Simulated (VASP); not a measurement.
A run of VASP 6.6.1 is set up as follows.

The input INCAR:

```
SYSTEM = BN
  ALGO = Normal
  EDIFF = 1E-6
  ENCUT = 600
  GGA = PS
  GGA_COMPAT = .False.
  ISIF = 2
  ISMEAR = 0
  LASPH = .True.
  LCHARG = .True.
  LELF = .True.
  LREAL = .False.
  LVHAR = .True.
  LWAVE = .False.
  NBANDS = 11
  NELM = 120
  PREC = Accurate
  SIGMA = 0.01
```

KPOINTS

```
k-points
0
Gamma
  6 6 6
  0 0 0
```

The input POSCAR:

```
BN
1.0
    0.0000000000      1.7458259350      1.7458259350
    1.7458259350      0.0000000000      1.7458259350
    1.7458259350      1.7458259350      0.0000000000
B N
1 1
Direct
    0.0000000000      0.0000000000      0.0000000000
    0.5000000000      0.5000000000      0.5000000000
```

Potentials or basis: VASP PAW PBE potentials, release 64 (B, N).

Launch:

```bash
$ cat potpaw_PBE.64/B/POTCAR potpaw_PBE.64/N/POTCAR > POTCAR
$ mpirun -np 1 vasp_std > vasp.out
```

(1) Estimate the band gap on the k mesh.

(2) What does it give for the pressure?

Results:

(1) 1.21 eV, indirect (least direct gap 5.82 eV).

(2) -3.2 GPa.

Caveat: the k points lie up to 0.52 Å⁻¹ apart; the PAW data sets were made with another functional, which shifts forces and pressure a little.

The PBEsol single point behind this (2 atoms in its input) needed 2.1 s on one MPI rank of Intel Xeon 6975P-C (Granite Rapids). The host was shared, so the time is rough.
